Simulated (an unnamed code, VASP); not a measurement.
## GaP in VASP and in the unnamed code

Contents of INCAR:

```
SYSTEM = GaP
PREC     = Accurate       ! precision mode
ENCUT    = 600            ! plane-wave cutoff, eV
EDIFF    = 1E-6           ! SCF threshold, eV
ISMEAR   = -1             ! smearing method
SIGMA    = 0.1            ! smearing width, eV
LREAL    = .False.        ! projectors in reciprocal space
LASPH    = .True.         ! aspherical terms in the spheres
NELM     = 60             ! most SCF steps
ALGO     = Normal         ! electronic algorithm
ISIF     = 3              ! what is computed and relaxed
LWAVE    = .False.        ! write WAVECAR
LCHARG   = .False.        ! write CHGCAR
GGA      = PE             ! functional
IBRION   = 2              ! ionic algorithm
NSW      = 60             ! ionic steps
EDIFFG   = -0.005         ! ionic threshold
```

KPOINTS

```
Automatic mesh
0
Gamma
  15 15 15
  0 0 0
```

POSCAR

```
GaP
1.0
    0.0000000000      2.3472160896      2.3472160896
    2.3472160896      0.0000000000      2.3472160896
    2.3472160896      2.3472160896      0.0000000000
Ga P
1 1
Direct
    0.0000000000      0.0000000000      0.0000000000
    0.5000000000      0.5000000000      0.5000000000
```

Input for the unnamed code:

```yaml
crystal:
  lattice:
    - [0.0, 2.3472160896, 2.3472160896]
    - [2.3472160896, 0.0, 2.3472160896]
    - [2.3472160896, 2.3472160896, 0.0]
  atoms:
    - { symbol: Ga, position: [0.0, 0.0, 0.0] }
    - { symbol: P, position: [0.5, 0.5, 0.5] }
kpoints:
  mp_grid: { grid: [15, 15, 15] }
scf:
  occupations: { method: fermi_dirac, width: 0.1 }
hamiltonian:
  xc: pbe
  pseudopotentials: { kind: paw }
output:
  forces: true
  stress: true
relax:
  f_tol: 0.005
  max_steps: 40
  cell: {}
```

Alike in both runs: task relaxation of cell and atoms; functional PBE; k mesh 15 × 15 × 15; occupations fermi-dirac, width 0.1 eV; no spin polarisation.

|  | VASP | unnamed code |
| --- | --- | --- |
| version | VASP 6.6.1 | unnamed code |
| potentials or method | VASP PAW PBE potentials, release 64 (Ga_d, P) | PAW with the unnamed code's default frozen-core files, scalar-relativistic |
| plane-wave cutoff (eV) | 600 | 420 |
| valence electrons in the cell | 18 | 18 |

|  | VASP | unnamed code | unnamed code less VASP |
| --- | --- | --- | --- |
| relaxed volume (Å³/atom) | 17.20 | 17.18 | -0.016 |
| relaxed cell length with the largest relative difference (Å) | 3.650 | 3.649 | -0.0011 |

Noted on VASP's run: the volume moved by over 15 %.

Time and hardware:

|  | VASP | unnamed code |
| --- | --- | --- |
| wall time | not given | 14 s |
| run on | 1 core | 1 thread |
| processor | Intel Xeon 6975P-C (Granite Rapids) | Intel Xeon Platinum 8488C (Sapphire Rapids) |
| launch command | `mpirun -np 1 vasp_std > vasp.out` | `dft run input.yaml --threads 1 --pin off --max-ram 3584MiB --backend cpu --events-out ev --progress --plain --runs-dir out` |

Each time is that of a single run on a host shared with other jobs, which can slow it. The unnamed code's time covers its whole relaxation, of 9 steps. The unnamed code was a development build.
